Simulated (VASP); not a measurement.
# Br2 in VASP: a series of runs

Runs on Br2. Level: PBE+D3(BJ). Tasks: single point, relaxation of the atoms.

Everything below comes from runs of VASP 6.6.1. Logs are shortened: lines on timing, memory, paths and dates and some standing lists are left out, and cuts for length are marked.

### Step 1. The cell of the first run

The cell holds a molecule in a box, 2 atoms: a = 9.000 Å, b = 10.500 Å, c = 11.400 Å, α = 90.00°, β = 90.00°, γ = 90.00°.

### Step 2. Single point, PBE+D3(BJ)

Input file INCAR:

```
  PREC = Accurate
  ENCUT = 520
  EDIFF = 1E-7
  ISMEAR = 0
  SIGMA = 0.01
  LREAL = F
  LASPH = T
  NELM = 100
  ALGO = Normal
  ISIF = 2
  LWAVE = F
  LCHARG = F
  GGA = PE
  IVDW = 12
  NBANDS = 14
```

Input file KPOINTS:

```
regular mesh
0
Gamma
  1 1 1
```

Input file POSCAR:

```
Br
1.0
    9.0000000000      0.0000000000      0.0000000000
    0.0000000000     10.5000000000      0.0000000000
    0.0000000000      0.0000000000     11.4000000000
Br
2
Direct
    0.5000000000      0.5596308608      0.5896082129
    0.5000000000      0.4403691392      0.4103917871
```

Potentials or basis: VASP PAW PBE potentials, release 64 (Br).

Run with:

```
> cat potpaw_PBE.64/Br/POTCAR > POTCAR
> mpirun -np 1 vasp_gam > vasp.out
```

OUTCAR:

```text
PREC = Accurate
   ENCUT = 520
   EDIFF = 1E-7
   ISMEAR = 0
   LREAL = F
   LASPH = T
   NELM = 100
   ISIF = 2
   GGA = PE
   IVDW = 12
 IVDW          = 12

 ion  position               nearest neighbor table
   1  0.500  0.560  0.590-   2 2.40
   2  0.500  0.440  0.410-   1 2.40

  LATTYP: Found a simple orthorhombic cell.
 ALAT       =     9.0000000000
 B/A-ratio  =     1.1666666667
 C/A-ratio  =     1.2666666667

  Lattice vectors:

 A1 = (   9.0000000000,   0.0000000000,   0.0000000000)
 A2 = (   0.0000000000,  10.5000000000,   0.0000000000)
 A3 = (   0.0000000000,   0.0000000000,  11.4000000000)

Analysis of symmetry for initial positions (statically):
=====================================================================
 Subroutine PRICEL returns:
 Original cell was already a primitive cell.

 Routine SETGRP: Setting up the symmetry group for a
 simple orthorhombic supercell.

 Subroutine GETGRP returns: Found  4 space group operations
 (whereof  4 operations were pure point group operations)
 out of a pool of  8 trial point group operations.

The static configuration has the point symmetry C_2h.

Analysis of symmetry for dynamics (positions and initial velocities):
=====================================================================
 Subroutine PRICEL returns:
 Original cell was already a primitive cell.

 Routine SETGRP: Setting up the symmetry group for a
 simple orthorhombic supercell.

 Subroutine GETGRP returns: Found  4 space group operations
 (whereof  4 operations were pure point group operations)
 out of a pool of  8 trial point group operations.

The dynamic configuration has the point symmetry C_2h.

 Subroutine INISYM returns: Found  4 space group operations
 (whereof  4 operations are pure point group operations),
 and found     1 'primitive' translations

----------------------------------------------------------------------------------------

                                     Primitive cell

  volume of cell :    1077.3000

  direct lattice vectors                    reciprocal lattice vectors
     9.000000000  0.000000000  0.000000000     0.111111111  0.000000000  0.000000000
     0.000000000 10.500000000  0.000000000     0.000000000  0.095238095  0.000000000
     0.000000000  0.000000000 11.400000000     0.000000000  0.000000000  0.087719298

  length of vectors
     9.000000000 10.500000000 11.400000000     0.111111111  0.095238095  0.087719298

  position of ions in fractional coordinates (direct lattice)
     0.500000000  0.559630861  0.589608213
     0.500000000  0.440369139  0.410391787

  ion indices of the primitive-cell ions
   primitive index   ion index
                 1           1
                 2           2

----------------------------------------------------------------------------------------

 KPOINTS: regular mesh

Automatic generation of k-mesh.
 Grid dimensions read from file:
 generate k-points for:    1    1    1

 Generating k-lattice:

  Cartesian coordinates                     Fractional coordinates (reciprocal lattice)
     0.111111111  0.000000000  0.000000000     1.000000000  0.000000000  0.000000000
     0.000000000  0.095238095  0.000000000     0.000000000  1.000000000  0.000000000
     0.000000000  0.000000000  0.087719298     0.000000000  0.000000000  1.000000000

  Length of vectors
     0.111111111  0.095238095  0.087719298

  Shift w.r.t. Gamma in fractional coordinates (k-lattice)
     0.000000000  0.000000000  0.000000000

 Subroutine IBZKPT returns following result:
 ===========================================

 Found      1 irreducible k-points:

 Following reciprocal coordinates:
            Coordinates               Weight
  0.000000  0.000000  0.000000      1.000000
   k-points           NKPTS =      1   k-points in BZ     NKDIM =      1   number of bands    NBANDS=     14
   number of dos      NEDOS =    301   number of ions     NIONS =      2
   total plane-waves  NPLWV = 504000
   dimension x,y,z NGX =    70 NGY =   80 NGZ =   90
   dimension x,y,z NGXF=   140 NGYF=  160 NGZF=  180
   ions per type =               2
   NGX,Y,Z   is equivalent  to a cutoff of  12.93, 12.67, 13.12 a.u.
   NGXF,Y,Z  is equivalent  to a cutoff of  25.86, 25.33, 26.25 a.u.
 SYSTEM =  unknown system
   PREC   = accura    normal or accurate (medium, high low for compatibility)
   ISTART =      0    job   : 0-new  1-cont  2-samecut
   ICHARG =      2    charge: 1-file 2-atom 10-const
   ISPIN  =      1    spin polarized calculation?
   LNONCOLLINEAR =      F non collinear calculations
   LSORBIT =      F    spin-orbit coupling
   LASPH  =      T    aspherical Exc in radial PAW
   ENCUT  =  520.0 eV  38.22 Ry    6.18 a.u.  16.73 19.52 21.20*2*pi/ulx,y,z
   NELM   =    100;   NELMIN=  2; NELMDL= -5     # of ELM steps
   EDIFF  = 0.1E-06   stopping-criterion for ELM
   LREAL  =      F    real-space projection
   EDIFFG = 0.1E-05   stopping-criterion for IOM
   NSW    =      0    number of steps for IOM
   IBRION =     -1    ionic relax: 0-MD 1-quasi-New 2-CG
   NFREE  =      0    steps in history (QN), initial steepest desc. (CG)
   ISIF   =      2    stress and relaxation
   ISYM   =      2    0-nonsym 1-usesym 2-fastsym
   POTIM  = 0.5000    time-step for ionic-motion
   TEBEG  =    0.0;   TEEND  =   0.0 temperature during run
   PSTRESS=    0.0 pullay stress
   NELECT =      14.0000    total number of electrons
   NUPDOWN=      -1.0000    fix difference up-down
   EMIN   =  10.00;   EMAX   =-10.00  energy-range for DOS
   EFERMI =   0.00;   METHOD = LEGACY
   ISMEAR =     0;   SIGMA  =   0.01  broadening in eV -4-tet -1-fermi 0-gaus
   EFERMI_NEDOS =   21; number of points for ismear=-14 and -15
   IALGO  =     38    algorithm
   IMIX   =      4    mixing-type and parameters
     AMIX     =   0.40;   BMIX     =  1.00
     AMIX_MAG =   1.60;   BMIX_MAG =  1.00
  volume/ion in A,a.u.               =     538.65      3634.99
  Fermi-wavevector in a.u.,A,eV,Ry     =   0.384892  0.727340  2.015590  0.148142
  Thomas-Fermi vector in A             =   1.322888
   LORBIT       =      0    0 simple, 1 ext, 2 COOP (PROOUT), +10 PAW based schemes
   GGA     = PE    functional components
   LHFCALC =     F    Hartree Fock is set to
   AEXX    =    0.0000 exact exchange contribution
   IVDW    =    12    specifies the selected vdW correction
   LEPSILON=     F    determine dielectric tensor
   LRPA    =     F    only Hartree local field effects (RPA)
 non-spin polarized calculation
 Gauss-broadening in eV      SIGMA  =   0.01
  energy-cutoff  :      520.00
  volume of cell :     1077.30
 maximum number of plane-waves:     14533
 NGX is ok and might be reduce to    70

 number of electron      14.0000003 magnetization

 Free energy of the ion-electron system (eV)
  ---------------------------------------------------
  ext. energy  EPLUGINS =         0.00000000
  ---------------------------------------------------
  free energy    TOTEN  =        -2.97061610 eV

  energy without entropy =       -2.97061610  energy(sigma->0) =       -2.97061610

 E-fermi :  -6.4965     XC(G=0):  -1.0549

 val. band max:       -6.5785453906   @ k =   0.0000   0.0000   0.0000
 cond. band min:      -4.7290459519   @ k =   0.0000   0.0000   0.0000
 fundamental gap:      1.8494994387
 Fermi energy:        -6.4964692957

 k-point     1 :       0.0000    0.0000    0.0000
  band No.  band energies     occupation
      1     -21.2542      2.00000
      2     -18.9743      2.00000
      3     -10.2792      2.00000
      4      -8.2729      2.00000
      5      -8.2713      2.00000
      6      -6.5802      2.00000
      7      -6.5785      2.00000
      8      -4.7290      0.00000
      9      -0.4054      0.00000
     10       0.8512      0.00000
     11       0.8724      0.00000
     12       1.1579      0.00000
     13       1.1697      0.00000
     14       1.5347      0.00000

------------------------ aborting loop because EDIFF is reached ----------------------------------------

 Edisp (eV)   -0.03656

 E8    (eV) :    -0.0159

  FORCE on cell =-STRESS in cart. coord.  units (eV):
  Direction    XX          YY          ZZ          XY          YZ          ZX
  --------------------------------------------------------------------------------------
  -------------------------------------------------------------------------------------
  Total       0.00559    -0.70611    -1.87523     0.00000    -1.14324     0.00000
  in kB       0.00832    -1.05013    -2.78887     0.00000    -1.70024     0.00000
  external pressure =       -1.28 kB  Pullay stress =        0.00 kB

 VOLUME and BASIS-vectors are now :
 -----------------------------------------------------------------------------
  energy-cutoff  :      520.00
  volume of cell :     1077.30
      direct lattice vectors                 reciprocal lattice vectors
     9.000000000  0.000000000  0.000000000     0.111111111  0.000000000  0.000000000
     0.000000000 10.500000000  0.000000000     0.000000000  0.095238095  0.000000000
     0.000000000  0.000000000 11.400000000     0.000000000  0.000000000  0.087719298

 POSITION                                       TOTAL-FORCE (eV/Angst)
 -----------------------------------------------------------------------------------
      4.50000      5.87612      6.72153         0.000000     -0.559262     -0.914611
      4.50000      4.62388      4.67847         0.000000      0.559262      0.914611
 -----------------------------------------------------------------------------------
    total drift:                                0.000000      0.000000      0.000000

  FREE ENERGIE OF THE ION-ELECTRON SYSTEM (eV)
  ---------------------------------------------------
  free  energy   TOTEN  =        -3.0071764036 eV

  energy  without entropy=       -3.0071764036  energy(sigma->0) =       -3.00717640
```

It took 50 s on 1 thread of Intel Xeon 6975P-C (Granite Rapids), shared host; peak memory 0.85 GiB.

Results:

```yaml
Free_energy: -3.0072 eV
Largest_force: 1.072 eV/Å
Gap_between_the_frontier_levels: 1.85 eV
Dispersion_energy_per_atom: -0.018 eV
```

Forces in eV/Å, atoms in the order of the input:
```
Br   0.000 -0.559 -0.915
Br   0.000  0.559  0.915
```

### Step 3. Single point, PBE+D3(BJ)

Input file INCAR:

```
SYSTEM = Br
PREC = Accurate ; ENCUT = 520
EDIFF = 1E-6 ; ISMEAR = 0
SIGMA = 0.01 ; LREAL = .False.
LASPH = .True. ; NELM = 60
ALGO = Normal ; ISIF = 2
LWAVE = .False. ; LCHARG = .False.
GGA = PE ; IVDW = 12
NBANDS = 14
```

Input file KPOINTS:

```
Automatic mesh
0
Gamma
  1 1 1
  0 0 0
```

Input file POSCAR:

```
Br
1.0
    9.0000000000      0.0000000000      0.0000000000
    0.0000000000     10.5000000000      0.0000000000
    0.0000000000      0.0000000000     11.4000000000
Br
2
Direct
    0.5000000000      0.5573761489      0.5862152826
    0.5000000000      0.4426238511      0.4137847174
```

Potentials or basis: VASP PAW PBE potentials, release 64 (Br).

Run with:

```
> cat potpaw_PBE.64/Br/POTCAR > POTCAR
> mpirun -np 1 vasp_gam > vasp.out
```

Run time: 45 s. Hardware: 1 thread of Intel Xeon 6975P-C (Granite Rapids), shared host; peak memory 0.84 GiB.

The run converged. Its results:

```
Free energy                     : -3.0588 eV
Largest force                   : 0.009 eV/Å
Gap between the frontier levels : 2.21 eV
Dispersion energy per atom      : -0.018 eV
```

Forces in eV/Å, atoms in the order of the input:
```
Br   0.000  0.006  0.007
Br   0.000 -0.006 -0.007
```

Levels at points of the mesh, in eV from the valence-band top:
```
           k point  band 3  band 4  band 5  band 6  band 7  band 8  band 9  band 10  band 11  band 12
(0.00, 0.00, 0.00)   -4.00   -2.00   -1.99    0.00    0.00    2.21    6.04     7.31     7.33     7.61
```

### Step 4. Relaxation of the atoms, PBE+D3(BJ)

Input file INCAR:

```
SYSTEM = Br
ALGO = Normal
EDIFF = 1E-6
EDIFFG = -0.01
ENCUT = 520
GGA = PE
IBRION = 2
ISIF = 2
ISMEAR = 0
IVDW = 12
LASPH = .TRUE.
LCHARG = .FALSE.
LREAL = .FALSE.
LWAVE = .FALSE.
NELM = 80
NSW = 80
PREC = Accurate
SIGMA = 0.01
```

Input file KPOINTS:

```
k-points
0
G
  1 1 1
  0 0 0
```

Input file POSCAR:

```
Br
1.0
    9.0000000000      0.0000000000      0.0000000000
    0.0000000000     10.5000000000      0.0000000000
    0.0000000000      0.0000000000     11.4000000000
Br
2
Direct
    0.5000000000      0.5596308608      0.5896082129
    0.5000000000      0.4403691392      0.4103917871
```

Potentials or basis: VASP PAW PBE potentials, release 64 (Br).

Run with:

```
> cat potpaw_PBE.64/Br/POTCAR > POTCAR
> mpirun -np 1 vasp_gam > vasp.out
```

OUTCAR:

```text
SYSTEM = Br
   EDIFF = 1E-6
   EDIFFG = -0.01
   ENCUT = 520
   GGA = PE
   IBRION = 2
   ISIF = 2
   ISMEAR = 0
   IVDW = 12
   LASPH = .TRUE.
   LREAL = .FALSE.
   NELM = 80
   NSW = 80
   PREC = Accurate
 IVDW          = 12

 ion  position               nearest neighbor table
   1  0.500  0.560  0.590-   2 2.40
   2  0.500  0.440  0.410-   1 2.40

  LATTYP: Found a simple orthorhombic cell.
 ALAT       =     9.0000000000
 B/A-ratio  =     1.1666666667
 C/A-ratio  =     1.2666666667

  Lattice vectors:

 A1 = (   9.0000000000,   0.0000000000,   0.0000000000)
 A2 = (   0.0000000000,  10.5000000000,   0.0000000000)
 A3 = (   0.0000000000,   0.0000000000,  11.4000000000)

Analysis of symmetry for initial positions (statically):
=====================================================================
 Subroutine PRICEL returns:
 Original cell was already a primitive cell.

 Routine SETGRP: Setting up the symmetry group for a
 simple orthorhombic supercell.

 Subroutine GETGRP returns: Found  4 space group operations
 (whereof  4 operations were pure point group operations)
 out of a pool of  8 trial point group operations.

The static configuration has the point symmetry C_2h.

Analysis of symmetry for dynamics (positions and initial velocities):
=====================================================================
 Subroutine PRICEL returns:
 Original cell was already a primitive cell.

 Routine SETGRP: Setting up the symmetry group for a
 simple orthorhombic supercell.

 Subroutine GETGRP returns: Found  4 space group operations
 (whereof  4 operations were pure point group operations)
 out of a pool of  8 trial point group operations.

The dynamic configuration has the point symmetry C_2h.

 Subroutine INISYM returns: Found  4 space group operations
 (whereof  4 operations are pure point group operations),
 and found     1 'primitive' translations

----------------------------------------------------------------------------------------

                                     Primitive cell

  volume of cell :    1077.3000
[... 65 lines left out ...]
   EDIFF  = 0.1E-05   stopping-criterion for ELM
   LREAL  =      F    real-space projection
   EDIFFG = -.1E-01   stopping-criterion for IOM
   NSW    =     80    number of steps for IOM
   IBRION =      2    ionic relax: 0-MD 1-quasi-New 2-CG
   NFREE  =      1    steps in history (QN), initial steepest desc. (CG)
   ISIF   =      2    stress and relaxation
   ISYM   =      2    0-nonsym 1-usesym 2-fastsym
   POTIM  = 0.5000    time-step for ionic-motion
   TEBEG  =    0.0;   TEEND  =   0.0 temperature during run
   PSTRESS=    0.0 pullay stress
   NELECT =      14.0000    total number of electrons
   NUPDOWN=      -1.0000    fix difference up-down
   EMIN   =  10.00;   EMAX   =-10.00  energy-range for DOS
   EFERMI =   0.00;   METHOD = LEGACY
   ISMEAR =     0;   SIGMA  =   0.01  broadening in eV -4-tet -1-fermi 0-gaus
   EFERMI_NEDOS =   21; number of points for ismear=-14 and -15
   IALGO  =     38    algorithm
   IMIX   =      4    mixing-type and parameters
     AMIX     =   0.40;   BMIX     =  1.00
     AMIX_MAG =   1.60;   BMIX_MAG =  1.00
  volume/ion in A,a.u.               =     538.65      3634.99
  Fermi-wavevector in a.u.,A,eV,Ry     =   0.384892  0.727340  2.015590  0.148142
  Thomas-Fermi vector in A             =   1.322888
   LORBIT       =      0    0 simple, 1 ext, 2 COOP (PROOUT), +10 PAW based schemes
   GGA     = PE    functional components
   LHFCALC =     F    Hartree Fock is set to
   AEXX    =    0.0000 exact exchange contribution
   IVDW    =    12    specifies the selected vdW correction
   LEPSILON=     F    determine dielectric tensor
   LRPA    =     F    only Hartree local field effects (RPA)
 conjugate gradient relaxation of ions
 non-spin polarized calculation
 Gauss-broadening in eV      SIGMA  =   0.01
  energy-cutoff  :      520.00
  volume of cell :     1077.30
 maximum number of plane-waves:     14533
 NGX is ok and might be reduce to    70

--------------------------------------- Ionic step        1  -------------------------------------------

 number of electron      14.0000003 magnetization

 Free energy of the ion-electron system (eV)
  ---------------------------------------------------
  ext. energy  EPLUGINS =         0.00000000
  ---------------------------------------------------
  free energy    TOTEN  =        -2.97061572 eV

  energy without entropy =       -2.97061572  energy(sigma->0) =       -2.97061572

------------------------ aborting loop because EDIFF is reached ----------------------------------------

 Edisp (eV)   -0.03656

 E8    (eV) :    -0.0159
[... 71 lines left out ...]
--------------------------------------- Ionic step        3  -------------------------------------------

 number of electron      14.0000003 magnetization

 Free energy of the ion-electron system (eV)
  ---------------------------------------------------
  ext. energy  EPLUGINS =         0.00000000
  ---------------------------------------------------
  free energy    TOTEN  =        -3.02207788 eV

  energy without entropy =       -3.02207788  energy(sigma->0) =       -3.02207788

 E-fermi :  -6.3780     XC(G=0):  -1.0352

 val. band max:       -6.4492904825   @ k =   0.0000   0.0000   0.0000
 cond. band min:      -4.2416112541   @ k =   0.0000   0.0000   0.0000
 fundamental gap:      2.2076792284
 Fermi energy:        -6.3780306112

 k-point     1 :       0.0000    0.0000    0.0000
  band No.  band energies     occupation
      1     -21.5879      2.00000
      2     -18.7979      2.00000
      3     -10.4479      2.00000
      4      -8.4425      2.00000
      5      -8.4409      2.00000
      6      -6.4509      2.00000
      7      -6.4493      2.00000
      8      -4.2416      0.00000
      9      -0.3964      0.00000
     10       0.8586      0.00000
     11       0.8814      0.00000
[... 31 lines left out ...]
  FREE ENERGIE OF THE ION-ELECTRON SYSTEM (eV)
  ---------------------------------------------------
  free  energy   TOTEN  =        -3.0588230240 eV

  energy  without entropy=       -3.0588230240  energy(sigma->0) =       -3.05882302

 reached required accuracy - stopping structural energy minimisation
```

CONTCAR:

```text
Br
   1.00000000000000
     9.0000000000000000    0.0000000000000000    0.0000000000000000
     0.0000000000000000   10.5000000000000000    0.0000000000000000
     0.0000000000000000    0.0000000000000000   11.4000000000000004
  Br
     2
Direct
     0.5000000000000000    0.5573959977204024    0.5862417854737574
     0.5000000000000000    0.4426040022795976    0.4137582145262426

  0.00000000E+00  0.00000000E+00  0.00000000E+00
  0.00000000E+00  0.00000000E+00  0.00000000E+00
```

Wall time 85 s (1 thread of Intel Xeon 6975P-C (Granite Rapids), shared host); peak memory 0.97 GiB.

What came out:

- Free energy: -3.0588 eV
- Energy gained by relaxing: 25.8 meV/atom
- Ionic steps: 3
- Gap between the frontier levels: 2.21 eV
- Dispersion energy per atom: -0.018 eV

Step by step:
```csv
step,energy change (eV),largest force (eV/Å),pressure (GPa)
1,0.0000,1.0721,-0.13
2,-0.0503,0.2001,0.02
3,-0.0516,0.0013,0.00
```

Final structure:
```
Br
1.0
     9.00000    0.00000    0.00000
     0.00000   10.50000    0.00000
     0.00000    0.00000   11.40000
Br
2
Direct
  0.50000 0.55740 0.58624
  0.50000 0.44260 0.41376
```

### Step 5. Summary

```csv
task,cell,gap on the mesh (eV),largest force (eV/Å)
single point,"as given, atomic positions A",1.85,1.07
single point,"as given, atomic positions B",2.21,0.01
relaxation of the atoms,"atoms relaxed, atomic positions A",2.21,-
```

Alike in all rows: level PBE+D3(BJ); potentials or basis VASP PAW PBE potentials, release 64 (Br); no spin polarisation; k mesh 1 × 1 × 1; cutoff (eV) 520; smearing gaussian 0.01 eV.

Absolute energies hang on the potentials; compare differences alone.
